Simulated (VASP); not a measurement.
A run of VASP 6.6.1 is set up as follows.

File INCAR:

```
PREC = Accurate
ENCUT = 600
EDIFF = 1E-6
ISMEAR = 0
SIGMA = 0.15
LREAL = F
LASPH = T
NELM = 120
ALGO = Normal
ISIF = 2
LWAVE = F
LCHARG = T
GGA = PE
LELF = T
LVHAR = T
NBANDS = 21
GGA_COMPAT = F
```

Contents of KPOINTS:

```
Automatic mesh
0
Gamma
  4 4 2
```

File POSCAR:

```
Be3Te2S
1.0
    3.8487519101      0.0000000000      0.0000000000
   -1.9243759550      3.3331169270      0.0000000000
    0.0000000000      0.0000000000      9.3362860011
Be Te S
3 2 1
Direct
    0.0000000000      0.0000000000      0.2501809752
    0.6666666667      0.3333333333      0.6057088084
    0.3333333333      0.6666666667      0.8929552588
    0.0000000000      0.0000000000      0.9896303529
    0.6666666667      0.3333333333      0.3432170440
    0.3333333333      0.6666666667      0.6683085908
```

Potentials or basis: VASP PAW PBE potentials, release 64 (Be, Te, S).

The run is started by

```bash
$ cat potpaw_PBE.64/Be/POTCAR potpaw_PBE.64/Te/POTCAR potpaw_PBE.64/S/POTCAR > POTCAR
$ mpirun -np 1 vasp_std > vasp.out
```

Task: What does it give for the pressure?

Result: 0.3 GPa.

Task: Predict the largest force.

Result: 0.028 eV/Å.

Forces in eV/Å, atoms in the order of the input:
```
Be   0.000  0.000 -0.018
Be   0.000  0.000  0.016
Be   0.000  0.000 -0.020
Te   0.000  0.000 -0.004
Te   0.000  0.000  0.028
S    0.000  0.000 -0.002
```

Caveat: the k points lie up to 0.47 Å⁻¹ apart.

Timing: the PBE single point behind this (6 atoms in its input) took 31 s of wall time on one MPI rank of Intel Xeon (Emerald Rapids). The host was shared, so the time is rough.
